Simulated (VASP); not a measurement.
# HfO2 (Fm-3m) in VASP: relaxation of cell and atoms with PBE

Aim: the relaxation of cell and atoms of HfO2 with PBE.

Everything below comes from runs of VASP 6.6.1. Logs are shortened: lines on timing, memory, paths and dates and some standing lists are left out, and cuts for length are marked.

## Step 1: The cell of the first run

It takes space group Fm-3m (No. 225, cubic). Conventional cell: a = 5.097 Å, b = 5.097 Å, c = 5.097 Å, α = 90.00°, β = 90.00°, γ = 90.00°. Within 2.9 Å of Hf (site symmetry m-3m) lie 8 O at 2.21 Å. O (site symmetry -43m) has 4 Hf at 2.21 Å and 6 O at 2.55 Å within 2.9 Å.

## Step 2: Relaxation of cell and atoms, PBE

Input file INCAR:

```
SYSTEM = HfO2
ALGO     = Normal         ! electronic algorithm
EDIFF    = 1E-7           ! SCF threshold, eV
EDIFFG   = -0.002         ! ionic threshold
ENCUT    = 600            ! plane-wave cutoff, eV
GGA      = PE             ! functional
GGA_COMPAT= .False.      
IBRION   = 2              ! ionic algorithm
ISIF     = 3              ! what is computed and relaxed
ISMEAR   = 0              ! smearing method
LASPH    = .True.         ! aspherical terms in the spheres
LCHARG   = .False.        ! write CHGCAR
LREAL    = .False.        ! projectors in reciprocal space
LWAVE    = .False.        ! write WAVECAR
NELM     = 120            ! most SCF steps
NELMIN   = 4            
NSW      = 100            ! ionic steps
PREC     = Accurate       ! precision mode
SIGMA    = 0.02           ! smearing width, eV
```

Input file KPOINTS:

```
k-points
0
Gamma
  8 8 8
  0 0 0
```

Input file POSCAR:

```
HfO2
1.0
    0.0000000000      2.5482641072      2.5482641072
    2.5482641072      0.0000000000      2.5482641072
    2.5482641072      2.5482641072      0.0000000000
Hf O
1 2
Direct
    0.0000000000      0.0000000000      0.0000000000
    0.2500000000      0.2500000000      0.2500000000
    0.7500000000      0.7500000000      0.7500000000
```

Potentials or basis: VASP PAW PBE potentials, release 64 (Hf_pv, O).

Run with:

```bash
$ cat potpaw_PBE.64/Hf_pv/POTCAR potpaw_PBE.64/O/POTCAR > POTCAR
$ mpirun -np 1 vasp_std > vasp.out
```

OUTCAR:

```text
SYSTEM = HfO2
   EDIFF = 1E-7
   EDIFFG = -0.002
   ENCUT = 600
   GGA = PE
   IBRION = 2
   ISIF = 3
   ISMEAR = 0
   LASPH = .True.
   LREAL = .False.
   NELM = 120
   NELMIN = 4
   NSW = 100
   PREC = Accurate

 ion  position               nearest neighbor table
   1  0.000  0.000  0.000-   2 2.21   3 2.21   3 2.21   3 2.21   3 2.21   2 2.21   2 2.21   2 2.21

   2  0.250  0.250  0.250-   1 2.21   1 2.21   1 2.21   1 2.21
   3  0.750  0.750  0.750-   1 2.21   1 2.21   1 2.21   1 2.21

  LATTYP: Found a face centered cubic cell.
 ALAT       =     5.0965282144

  Lattice vectors:

 A1 = (   0.0000000000,   2.5482641072,   2.5482641072)
 A2 = (   2.5482641072,   0.0000000000,   2.5482641072)
 A3 = (   2.5482641072,   2.5482641072,   0.0000000000)

Analysis of symmetry for initial positions (statically):
=====================================================================
 Subroutine PRICEL returns:
 Original cell was already a primitive cell.

 Routine SETGRP: Setting up the symmetry group for a
 face centered cubic supercell.

 Subroutine GETGRP returns: Found 48 space group operations
 (whereof 48 operations were pure point group operations)
 out of a pool of 48 trial point group operations.

The static configuration has the point symmetry O_h .

Analysis of symmetry for dynamics (positions and initial velocities):
=====================================================================
 Subroutine PRICEL returns:
 Original cell was already a primitive cell.

 Routine SETGRP: Setting up the symmetry group for a
 face centered cubic supercell.

 Subroutine GETGRP returns: Found 48 space group operations
 (whereof 48 operations were pure point group operations)
 out of a pool of 48 trial point group operations.

The dynamic configuration has the point symmetry O_h .

 Subroutine INISYM returns: Found 48 space group operations
 (whereof 48 operations are pure point group operations),
 and found     1 'primitive' translations

----------------------------------------------------------------------------------------

                                     Primitive cell

  volume of cell :      33.0951

  direct lattice vectors                    reciprocal lattice vectors
     0.000000000  2.548264107  2.548264107    -0.196212001  0.196212001  0.196212001
     2.548264107  0.000000000  2.548264107     0.196212001 -0.196212001  0.196212001
     2.548264107  2.548264107  0.000000000     0.196212001  0.196212001 -0.196212001

  length of vectors
     3.603789661  3.603789661  3.603789661     0.339849155  0.339849155  0.339849155

  position of ions in fractional coordinates (direct lattice)
     0.000000000  0.000000000  0.000000000
     0.250000000  0.250000000  0.250000000
     0.750000000  0.750000000  0.750000000

  ion indices of the primitive-cell ions
   primitive index   ion index
                 1           1
                 2           2
                 3           3

----------------------------------------------------------------------------------------

 KPOINTS: k-points

Automatic generation of k-mesh.
 Grid dimensions read from file:
 generate k-points for:    8    8    8

 Generating k-lattice:

  Cartesian coordinates                     Fractional coordinates (reciprocal lattice)
    -0.024526500  0.024526500  0.024526500     0.125000000  0.000000000  0.000000000
     0.024526500 -0.024526500  0.024526500     0.000000000  0.125000000  0.000000000
     0.024526500  0.024526500 -0.024526500     0.000000000  0.000000000  0.125000000

  Length of vectors
     0.042481144  0.042481144  0.042481144

  Shift w.r.t. Gamma in fractional coordinates (k-lattice)
     0.000000000  0.000000000  0.000000000

 Subroutine IBZKPT returns following result:
 ===========================================

 Found     29 irreducible k-points:

 Following reciprocal coordinates:
            Coordinates               Weight
  0.000000  0.000000  0.000000      1.000000
  0.125000  0.000000  0.000000      8.000000
  0.250000  0.000000  0.000000      8.000000
  0.375000  0.000000  0.000000      8.000000
  0.500000  0.000000  0.000000      4.000000
  0.125000  0.125000  0.000000      6.000000
[... 16 lines left out ...]
  0.500000  0.250000  0.125000     48.000000
 -0.375000  0.250000  0.125000     24.000000
 [... further k-points ...]
   k-points           NKPTS =     29   k-points in BZ     NKDIM =     29   number of bands    NBANDS=     15
   number of dos      NEDOS =    301   number of ions     NIONS =      3
   total plane-waves  NPLWV =  27000
   dimension x,y,z NGX =    30 NGY =   30 NGZ =   30
   dimension x,y,z NGXF=    60 NGYF=   60 NGZF=   60
   ions per type =               1   2
   NGX,Y,Z   is equivalent  to a cutoff of  13.84, 13.84, 13.84 a.u.
   NGXF,Y,Z  is equivalent  to a cutoff of  27.68, 27.68, 27.68 a.u.
 SYSTEM =  HfO2
   PREC   = accura    normal or accurate (medium, high low for compatibility)
   ISTART =      0    job   : 0-new  1-cont  2-samecut
   ICHARG =      2    charge: 1-file 2-atom 10-const
   ISPIN  =      1    spin polarized calculation?
   LNONCOLLINEAR =      F non collinear calculations
   LSORBIT =      F    spin-orbit coupling
   LASPH  =      T    aspherical Exc in radial PAW
   ENCUT  =  600.0 eV  44.10 Ry    6.64 a.u.   7.20  7.20  7.20*2*pi/ulx,y,z
   NELM   =    120;   NELMIN=  4; NELMDL= -5     # of ELM steps
   EDIFF  = 0.1E-06   stopping-criterion for ELM
   LREAL  =      F    real-space projection
   EDIFFG = -.2E-02   stopping-criterion for IOM
   NSW    =    100    number of steps for IOM
   IBRION =      2    ionic relax: 0-MD 1-quasi-New 2-CG
   NFREE  =      1    steps in history (QN), initial steepest desc. (CG)
   ISIF   =      3    stress and relaxation
   ISYM   =      2    0-nonsym 1-usesym 2-fastsym
   POTIM  = 0.5000    time-step for ionic-motion
   TEBEG  =    0.0;   TEEND  =   0.0 temperature during run
   PSTRESS=    0.0 pullay stress
   NELECT =      22.0000    total number of electrons
   NUPDOWN=      -1.0000    fix difference up-down
   EMIN   =  10.00;   EMAX   =-10.00  energy-range for DOS
   EFERMI =   0.00;   METHOD = LEGACY
   ISMEAR =     0;   SIGMA  =   0.02  broadening in eV -4-tet -1-fermi 0-gaus
   EFERMI_NEDOS =   21; number of points for ismear=-14 and -15
   IALGO  =     38    algorithm
   IMIX   =      4    mixing-type and parameters
     AMIX     =   0.40;   BMIX     =  1.00
     AMIX_MAG =   1.60;   BMIX_MAG =  1.00
  volume/ion in A,a.u.               =      11.03        74.45
  Fermi-wavevector in a.u.,A,eV,Ry     =   1.428767  2.699977 27.774579  2.041374
  Thomas-Fermi vector in A             =   2.548793
   LORBIT       =      0    0 simple, 1 ext, 2 COOP (PROOUT), +10 PAW based schemes
   GGA     = PE    functional components
   LHFCALC =     F    Hartree Fock is set to
   AEXX    =    0.0000 exact exchange contribution
   IVDW    =     0    specifies the selected vdW correction
   LEPSILON=     F    determine dielectric tensor
   LRPA    =     F    only Hartree local field effects (RPA)
 conjugate gradient relaxation of ions
 non-spin polarized calculation
 Gauss-broadening in eV      SIGMA  =   0.02
  energy-cutoff  :      600.00
  volume of cell :       33.10
 maximum number of plane-waves:      1124
 NGX is ok and might be reduce to    30
   NGX = 15   NGY = 15   NGZ = 15

--------------------------------------- Ionic step        1  -------------------------------------------

 number of electron      21.9999994 magnetization

 Free energy of the ion-electron system (eV)
  ---------------------------------------------------
  ext. energy  EPLUGINS =         0.00000000
  ---------------------------------------------------
  free energy    TOTEN  =       -30.24908449 eV

  energy without entropy =      -30.24908449  energy(sigma->0) =      -30.24908449

------------------------ aborting loop because EDIFF is reached ----------------------------------------

  FORCE on cell =-STRESS in cart. coord.  units (eV):
  Direction    XX          YY          ZZ          XY          YZ          ZX
  --------------------------------------------------------------------------------------
  -------------------------------------------------------------------------------------
  Total       -0.7693016     -0.7693016     -0.7693016      0.0000000     -0.0000000      0.0000000
  in kB      -37.2429360    -37.2429360    -37.2429360      0.0000000     -0.0000000      0.0000000
  external PRESSURE =     -37.2429360 kB  Pullay stress =       0.0000000 kB
[... 59 lines left out ...]
  energy  without entropy=      -30.2423501916  energy(sigma->0) =      -30.24235019

--------------------------------------- Ionic step        3  -------------------------------------------

 number of electron      21.9999997 magnetization

 Free energy of the ion-electron system (eV)
  ---------------------------------------------------
  ext. energy  EPLUGINS =         0.00000000
  ---------------------------------------------------
  free energy    TOTEN  =       -30.25500888 eV

  energy without entropy =      -30.25500888  energy(sigma->0) =      -30.25500888

 E-fermi :   4.4113     XC(G=0): -11.8358

 val. band max:        4.2731983642   @ k =   0.5000   0.5000   0.0000
 cond. band min:       8.0752236451   @ k =   0.5000   0.5000   0.0000
 fundamental gap:      3.8020252809
 Fermi energy:         4.4113087895

 k-point     1 :       0.0000    0.0000    0.0000
  band No.  band energies     occupation
      1     -25.4146      2.00000
      2     -25.4146      2.00000
      3     -25.4146      2.00000
      4     -14.4550      2.00000
      5     -11.4254      2.00000
      6      -1.0660      2.00000
      7      -1.0660      2.00000
      8      -1.0660      2.00000
      9       3.6669      2.00000
     10       3.6669      2.00000
     11       3.6669      2.00000
     12       8.1548      0.00000
     13       8.1548      0.00000
     14      10.1084      0.00000
     15      14.6901      0.00000
[... 397 lines left out ...]
 k-point    24 :      -0.3750    0.2500    0.1250
  band No.  band energies     occupation
      1     -25.7866      2.00000
      2     -25.5880      2.00000
      3     -25.4918      2.00000
      4     -12.8657      2.00000
      5     -12.3154      2.00000
      6      -0.5505      2.00000
      7      -0.2018      2.00000
      8       0.7598      2.00000
      9       2.0543      2.00000
     10       2.9215      2.00000
     11       3.0244      2.00000
     12       8.8772      0.00000
     13       9.2794      0.00000
     14      11.2690      0.00000
     15      12.3628      0.00000

 [... further k-points ...]

------------------------ aborting loop because EDIFF is reached ----------------------------------------

  FORCE on cell =-STRESS in cart. coord.  units (eV):
  Direction    XX          YY          ZZ          XY          YZ          ZX
  --------------------------------------------------------------------------------------
  -------------------------------------------------------------------------------------
  Total       -0.0034805     -0.0034805     -0.0034805      0.0000000      0.0000000      0.0000000
  in kB       -0.1710814     -0.1710814     -0.1710814      0.0000000      0.0000000      0.0000000
  external PRESSURE =      -0.1710814 kB  Pullay stress =       0.0000000 kB
[... 18 lines left out ...]
  FREE ENERGIE OF THE ION-ELECTRON SYSTEM (eV)
  ---------------------------------------------------
  free  energy   TOTEN  =       -30.2550088755 eV

  energy  without entropy=      -30.2550088755  energy(sigma->0) =      -30.25500888

 reached required accuracy - stopping structural energy minimisation
```

It took 45 s on 1 thread of Intel Xeon 8481C, shared host; peak memory 0.18 GiB.

Results:

| Quantity | Value |
| --- | --- |
| Free energy | -30.2550 eV |
| Relaxed volume | 10.87 Å³/atom |
| Relaxed cell | a = 3.586 Å, b = 3.586 Å, c = 3.586 Å, α = 60.00°, β = 60.00°, γ = 60.00° |
| Space group after relaxing (to 0.1 Å) | Fm-3m (No. 225) |
| Energy gained by relaxing | 2.0 meV/atom |
| Ionic steps | 3 |
| Pressure after relaxing | 0.0 GPa |
| Band gap on the k mesh | 3.80 eV |

Step by step:
| step | energy change (eV) | largest force (eV/Å) | pressure (GPa) | volume (Å³) |
| --- | --- | --- | --- | --- |
| 1 | 0.0000 | 0.0000 | -3.72 | 33.10 |
| 2 | 0.0067 | 0.0000 | 5.83 | 31.88 |
| 3 | -0.0059 | 0.0000 | -0.02 | 32.60 |

Final structure:
```yaml
crystal:
  lattice:
    - [0.00000, 2.53537, 2.53537]
    - [2.53537, 0.00000, 2.53537]
    - [2.53537, 2.53537, 0.00000]
  atoms:
    - { symbol: Hf, position: [0.00000, 0.00000, 0.00000] }
    - { symbol: O, position: [0.25000, 0.25000, 0.25000] }
    - { symbol: O, position: [0.75000, 0.75000, 0.75000] }
```

Caveat: spin-orbit coupling is left out, which moves the levels of the heavy elements.
